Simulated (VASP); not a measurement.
# BN (P6_3mc) in VASP: single point with PBE

Aim: the single point of BN with PBE.

All numbers are computed with VASP 6.6.1; they aren't measurements. Logs are shortened: lines on timing, memory, paths and dates and some standing lists are left out, and cuts for length are marked.

## 1. The cell of the first run

It takes space group P6_3mc (No. 186, hexagonal). Conventional cell: a = 2.554 Å, b = 2.554 Å, c = 4.224 Å, α = 90.00°, β = 90.00°, γ = 120.00°. B (site symmetry 3m) has 4 N at 1.57 to 1.58 Å within 2.1 Å. N (site symmetry 3m) has 4 B at 1.57 to 1.58 Å within 2.1 Å.

## 2. Single point, PBE

Contents of INCAR:

```
SYSTEM = BN
  ALGO = Normal
  EDIFF = 1E-6
  ENCUT = 600
  GGA = PE
  GGA_COMPAT = .FALSE.
  ISIF = 2
  ISMEAR = 0
  LASPH = .TRUE.
  LCHARG = .FALSE.
  LREAL = .FALSE.
  LWAVE = .FALSE.
  NBANDS = 16
  NELM = 120
  PREC = Accurate
  SIGMA = 0.02
```

Contents of KPOINTS:

```
k-points
0
G
  12 12 6
  0 0 0
```

Contents of POSCAR:

```
BN
1.0
    2.5540637813      0.0000000000      0.0000000000
   -1.2770318907      2.2118841175      0.0000000000
    0.0000000000      0.0000000000      4.2238995726
B N
2 2
Direct
    0.3333333333      0.6666666667      0.0011853525
    0.6666666667      0.3333333333      0.5011853525
    0.3333333333      0.6666666667      0.3758146475
    0.6666666667      0.3333333333      0.8758146475
```

Potentials or basis: VASP PAW PBE potentials, release 64 (B, N).

Launch:

```bash
$ cat potpaw_PBE.64/B/POTCAR potpaw_PBE.64/N/POTCAR > POTCAR
$ mpirun -np 1 vasp_std > vasp.out
```

OUTCAR:

```text
SYSTEM = BN
   EDIFF = 1E-6
   ENCUT = 600
   GGA = PE
   ISIF = 2
   ISMEAR = 0
   LASPH = .TRUE.
   LREAL = .FALSE.
   NELM = 120
   PREC = Accurate

 ion  position               nearest neighbor table
   1  0.333  0.667  0.001-   4 1.57   4 1.57   4 1.57   3 1.58
   2  0.667  0.333  0.501-   3 1.57   3 1.57   3 1.57   4 1.58
   3  0.333  0.667  0.376-   2 1.57   2 1.57   2 1.57   1 1.58
   4  0.667  0.333  0.876-   1 1.57   1 1.57   1 1.57   2 1.58

  LATTYP: Found a hexagonal cell.
 ALAT       =     2.5540637813
 C/A-ratio  =     1.6537956505

  Lattice vectors:

 A1 = (   2.5540637813,   0.0000000000,   0.0000000000)
 A2 = (  -1.2770318907,   2.2118841175,   0.0000000000)
 A3 = (   0.0000000000,   0.0000000000,   4.2238995726)

Analysis of symmetry for initial positions (statically):
=====================================================================
 Subroutine PRICEL returns:
 Original cell was already a primitive cell.

 Routine SETGRP: Setting up the symmetry group for a
 hexagonal supercell.

 Subroutine GETGRP returns: Found 12 space group operations
 (whereof  6 operations were pure point group operations)
 out of a pool of 24 trial point group operations.

The static configuration has the point symmetry C_3v.
 The point group associated with its full space group is C_6v.

Analysis of symmetry for dynamics (positions and initial velocities):
=====================================================================
 Subroutine PRICEL returns:
 Original cell was already a primitive cell.

 Routine SETGRP: Setting up the symmetry group for a
 hexagonal supercell.

 Subroutine GETGRP returns: Found 12 space group operations
 (whereof  6 operations were pure point group operations)
 out of a pool of 24 trial point group operations.

The dynamic configuration has the point symmetry C_3v.
 The point group associated with its full space group is C_6v.

 Subroutine INISYM returns: Found 12 space group operations
 (whereof  6 operations are pure point group operations),
 and found     1 'primitive' translations

----------------------------------------------------------------------------------------

                                     Primitive cell

  volume of cell :      23.8620

  direct lattice vectors                    reciprocal lattice vectors
     2.554063781  0.000000000  0.000000000     0.391532900  0.226051625  0.000000000
    -1.277031891  2.211884117  0.000000000     0.000000000  0.452103251  0.000000000
     0.000000000  0.000000000  4.223899573     0.000000000  0.000000000  0.236748053

  length of vectors
     2.554063781  2.554063781  4.223899573     0.452103251  0.452103251  0.236748053

  position of ions in fractional coordinates (direct lattice)
     0.333333333  0.666666667  0.001185353
     0.666666667  0.333333333  0.501185353
     0.333333333  0.666666667  0.375814648
     0.666666667  0.333333333  0.875814648

  ion indices of the primitive-cell ions
   primitive index   ion index
                 1           1
                 2           2
                 3           3
                 4           4

----------------------------------------------------------------------------------------

 KPOINTS: k-points

Automatic generation of k-mesh.
 Grid dimensions read from file:
 generate k-points for:   12   12    6

 Generating k-lattice:

  Cartesian coordinates                     Fractional coordinates (reciprocal lattice)
     0.032627742  0.018837635  0.000000000     0.083333333  0.000000000  0.000000000
     0.000000000  0.037675271  0.000000000     0.000000000  0.083333333  0.000000000
     0.000000000  0.000000000  0.039458009     0.000000000  0.000000000  0.166666667

  Length of vectors
     0.037675271  0.037675271  0.039458009

  Shift w.r.t. Gamma in fractional coordinates (k-lattice)
     0.000000000  0.000000000  0.000000000

 Subroutine IBZKPT returns following result:
 ===========================================

 Found     76 irreducible k-points:

 Following reciprocal coordinates:
            Coordinates               Weight
  0.000000  0.000000  0.000000      1.000000
  0.083333 -0.000000  0.000000      6.000000
  0.166667 -0.000000  0.000000      6.000000
  0.250000 -0.000000  0.000000      6.000000
  0.333333  0.000000  0.000000      6.000000
  0.416667  0.000000  0.000000      6.000000
[... 16 lines left out ...]
  0.250000 -0.000000  0.166667     12.000000
  0.333333  0.000000  0.166667     12.000000
 [... further k-points ...]
   k-points           NKPTS =     76   k-points in BZ     NKDIM =     76   number of bands    NBANDS=     16
   number of dos      NEDOS =    301   number of ions     NIONS =      4
   total plane-waves  NPLWV =  14400
   dimension x,y,z NGX =    20 NGY =   20 NGZ =   36
   dimension x,y,z NGXF=    40 NGYF=   40 NGZF=   72
   ions per type =               2   2
   NGX,Y,Z   is equivalent  to a cutoff of  13.02, 13.02, 14.17 a.u.
   NGXF,Y,Z  is equivalent  to a cutoff of  26.04, 26.04, 28.34 a.u.
 SYSTEM =  BN
   PREC   = accura    normal or accurate (medium, high low for compatibility)
   ISTART =      0    job   : 0-new  1-cont  2-samecut
   ICHARG =      2    charge: 1-file 2-atom 10-const
   ISPIN  =      1    spin polarized calculation?
   LNONCOLLINEAR =      F non collinear calculations
   LSORBIT =      F    spin-orbit coupling
   LASPH  =      T    aspherical Exc in radial PAW
   ENCUT  =  600.0 eV  44.10 Ry    6.64 a.u.   5.10  5.10  8.44*2*pi/ulx,y,z
   NELM   =    120;   NELMIN=  2; NELMDL= -5     # of ELM steps
   EDIFF  = 0.1E-05   stopping-criterion for ELM
   LREAL  =      F    real-space projection
   EDIFFG = 0.1E-04   stopping-criterion for IOM
   NSW    =      0    number of steps for IOM
   IBRION =     -1    ionic relax: 0-MD 1-quasi-New 2-CG
   NFREE  =      0    steps in history (QN), initial steepest desc. (CG)
   ISIF   =      2    stress and relaxation
   ISYM   =      2    0-nonsym 1-usesym 2-fastsym
   POTIM  = 0.5000    time-step for ionic-motion
   TEBEG  =    0.0;   TEEND  =   0.0 temperature during run
   PSTRESS=    0.0 pullay stress
   NELECT =      16.0000    total number of electrons
   NUPDOWN=      -1.0000    fix difference up-down
   EMIN   =  10.00;   EMAX   =-10.00  energy-range for DOS
   EFERMI =   0.00;   METHOD = LEGACY
   ISMEAR =     0;   SIGMA  =   0.02  broadening in eV -4-tet -1-fermi 0-gaus
   EFERMI_NEDOS =   21; number of points for ismear=-14 and -15
   IALGO  =     38    algorithm
   IMIX   =      4    mixing-type and parameters
     AMIX     =   0.40;   BMIX     =  1.00
     AMIX_MAG =   1.60;   BMIX_MAG =  1.00
  volume/ion in A,a.u.               =       5.97        40.26
  Fermi-wavevector in a.u.,A,eV,Ry     =   1.432888  2.707766 27.935049  2.053168
  Thomas-Fermi vector in A             =   2.552466
   LORBIT       =      0    0 simple, 1 ext, 2 COOP (PROOUT), +10 PAW based schemes
   GGA     = PE    functional components
   LHFCALC =     F    Hartree Fock is set to
   AEXX    =    0.0000 exact exchange contribution
   IVDW    =     0    specifies the selected vdW correction
   LEPSILON=     F    determine dielectric tensor
   LRPA    =     F    only Hartree local field effects (RPA)
 non-spin polarized calculation
 Gauss-broadening in eV      SIGMA  =   0.02
  energy-cutoff  :      600.00
  volume of cell :       23.86
 maximum number of plane-waves:       807
   NGX = 11   NGY = 11   NGZ = 17

 number of electron      16.0000003 magnetization

 Free energy of the ion-electron system (eV)
  ---------------------------------------------------
  ext. energy  EPLUGINS =         0.00000000
  ---------------------------------------------------
  free energy    TOTEN  =       -34.83985727 eV

  energy without entropy =      -34.83985727  energy(sigma->0) =      -34.83985727

 E-fermi :   7.5332     XC(G=0): -12.7641

 val. band max:        7.4347834018   @ k =   0.0000   0.0000   0.0000
 cond. band min:      12.6450694405   @ k =   0.3333   0.3333   0.0000
 fundamental gap:      5.2102860387
 Fermi energy:         7.5332216781

 k-point     1 :       0.0000    0.0000    0.0000
  band No.  band energies     occupation
      1     -12.8569      2.00000
      2      -8.7479      2.00000
      3      -3.3893      2.00000
      4       5.3311      2.00000
      5       5.3311      2.00000
      6       7.1736      2.00000
[... 8 lines left out ...]
     15      19.2632      0.00000
     16      23.5300      0.00000

 k-point     2 :       0.0833   -0.0000    0.0000
  band No.  band energies     occupation
      1     -12.7070      2.00000
      2      -8.6331      2.00000
      3      -3.2405      2.00000
      4       4.6428      2.00000
      5       5.0515      2.00000
      6       6.8619      2.00000
[... 8 lines left out ...]
     15      19.6990      0.00000
     16      23.3064      0.00000

 k-point     3 :       0.1667   -0.0000    0.0000
  band No.  band energies     occupation
      1     -12.2620      2.00000
      2      -8.3049      2.00000
      3      -2.7999      2.00000
      4       2.9897      2.00000
      5       4.3947      2.00000
      6       5.4547      2.00000
[... 8 lines left out ...]
     15      20.8328      0.00000
     16      22.6649      0.00000

 k-point     4 :       0.2500   -0.0000    0.0000
  band No.  band energies     occupation
      1     -11.5393      2.00000
      2      -7.8257      2.00000
      3      -2.0887      2.00000
      4       1.0336      2.00000
      5       3.6590      2.00000
      6       3.6975      2.00000
[... 8 lines left out ...]
     15      22.2991      0.00000
     16      22.7345      0.00000
[... 324 lines left out ...]
 k-point    22 :       0.1667   -0.0000    0.1667
  band No.  band energies     occupation
      1     -12.1002      2.00000
      2      -8.8247      2.00000
      3      -2.0181      2.00000
      4       3.1336      2.00000
      5       4.5250      2.00000
      6       5.0169      2.00000
[... 8 lines left out ...]
     15      20.5215      0.00000
     16      22.6309      0.00000

 k-point    23 :       0.2500   -0.0000    0.1667
  band No.  band energies     occupation
      1     -11.3826      2.00000
      2      -8.2870      2.00000
      3      -1.4528      2.00000
      4       1.2519      2.00000
      5       3.2667      2.00000
      6       3.7966      2.00000
[... 8 lines left out ...]
     15      21.9674      0.00000
     16      22.8047      0.00000

 k-point    24 :       0.3333    0.0000    0.1667
  band No.  band energies     occupation
      1     -10.4344      2.00000
      2      -7.7111      2.00000
      3      -1.3105      2.00000
      4       0.1291      2.00000
      5       1.5009      2.00000
      6       3.1818      2.00000
[... 8 lines left out ...]
     15      23.3381      0.00000
     16      23.5884      0.00000

 [... further k-points ...]

------------------------ aborting loop because EDIFF is reached ----------------------------------------

  FORCE on cell =-STRESS in cart. coord.  units (eV):
  Direction    XX          YY          ZZ          XY          YZ          ZX
  --------------------------------------------------------------------------------------
  -------------------------------------------------------------------------------------
  Total        0.0260353      0.0260353      0.0172278     -0.0000000      0.0000000      0.0000000
  in kB        1.7480938      1.7480938      1.1567324     -0.0000000      0.0000000      0.0000000
  external PRESSURE =       1.5509733 kB  Pullay stress =       0.0000000 kB

 VOLUME and BASIS-vectors are now :
 -----------------------------------------------------------------------------
  energy-cutoff  :      600.00
  volume of cell :       23.86
      direct lattice vectors                 reciprocal lattice vectors
     2.554063781  0.000000000  0.000000000     0.391532900  0.226051625  0.000000000
    -1.277031891  2.211884117  0.000000000     0.000000000  0.452103251  0.000000000
     0.000000000  0.000000000  4.223899573     0.000000000  0.000000000  0.236748053

 POSITION                                       TOTAL-FORCE (eV/Angst)
 -----------------------------------------------------------------------------------
     -0.00000      1.47459      0.00501         0.000000      0.000000      0.003185
      1.27703      0.73729      2.11696        -0.000000      0.000000      0.003185
     -0.00000      1.47459      1.58740         0.000000     -0.000000     -0.003185
      1.27703      0.73729      3.69935        -0.000000      0.000000     -0.003185
 -----------------------------------------------------------------------------------
    total drift:                               -0.000000      0.000000     -0.000266

  FREE ENERGIE OF THE ION-ELECTRON SYSTEM (eV)
  ---------------------------------------------------
  free  energy   TOTEN  =       -34.8398572720 eV

  energy  without entropy=      -34.8398572720  energy(sigma->0) =      -34.83985727
```

Run time: 23 s. Hardware: 1 thread of Intel Xeon 8481C, shared host; peak memory 0.15 GiB.

What came out:

```yaml
Free_energy: -34.8399 eV
Pressure: 0.2 GPa
Largest_force: 0.003 eV/Å
Band_gap_on_the_k_mesh: 5.21 eV (least direct gap 8.24 eV)
```

Forces on the atoms (eV/Å):
```
B    0.000  0.000  0.003
B    0.000  0.000  0.003
N    0.000  0.000 -0.003
N    0.000  0.000 -0.003
```
